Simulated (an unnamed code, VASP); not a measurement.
# CsRe3: VASP beside the unnamed code

```
Cs Re
1.0
     0.00000    3.28461    3.28461
     3.28461    0.00000    3.28461
     3.28461    3.28461    0.00000
Cs Re
1 3
Direct
  0.00000 0.00000 0.00000
  0.50000 0.50000 0.50000
  0.25000 0.25000 0.25000
  0.75000 0.75000 0.75000
```

Alike in both runs: functional PBE; k mesh 12 × 12 × 12; occupations gaussian, width 0.1 eV; no spin polarisation.

The unnamed code relaxed the structure, and its values are those at the end. VASP's run is a single point on that final structure, the one shown.

|  | VASP | unnamed code |
| --- | --- | --- |
| version | VASP 6.6.1 | unnamed code |
| potentials or method | VASP PAW PBE potentials, release 64 (Cs_sv, Re) | scalar-relativistic, plane waves, PAW |
| plane-wave cutoff (eV) | 520 | 420 |
| valence electrons in the cell | 30 | 54 |

|  | VASP | unnamed code | unnamed code less VASP |
| --- | --- | --- | --- |
| gap on the k mesh at the Fermi level (eV) | none | none | - |
| pressure (GPa) | 2.4 | 0.0 | -2.42 |

A gap of «none» marks a metal or a gap that the smearing closes. VASP's potentials hold 30 valence electrons a cell and the unnamed code's 54, so a difference there can come from the potentials and not from the codes.

Spin-orbit coupling is off throughout.

Time and hardware:

- unnamed code: 11 s of wall time on 1 thread of an Intel Xeon 6975P-C (Granite Rapids), started by `dft run input.yaml --threads 1 --pin off --max-ram 2560MiB --backend cpu --events-out ev --progress --plain --runs-dir out`.

Each run was timed once on a shared host, so it is rough. The unnamed code's time covers its whole relaxation, of 2 steps. The unnamed code was a development build. These times show the scale of the cost.
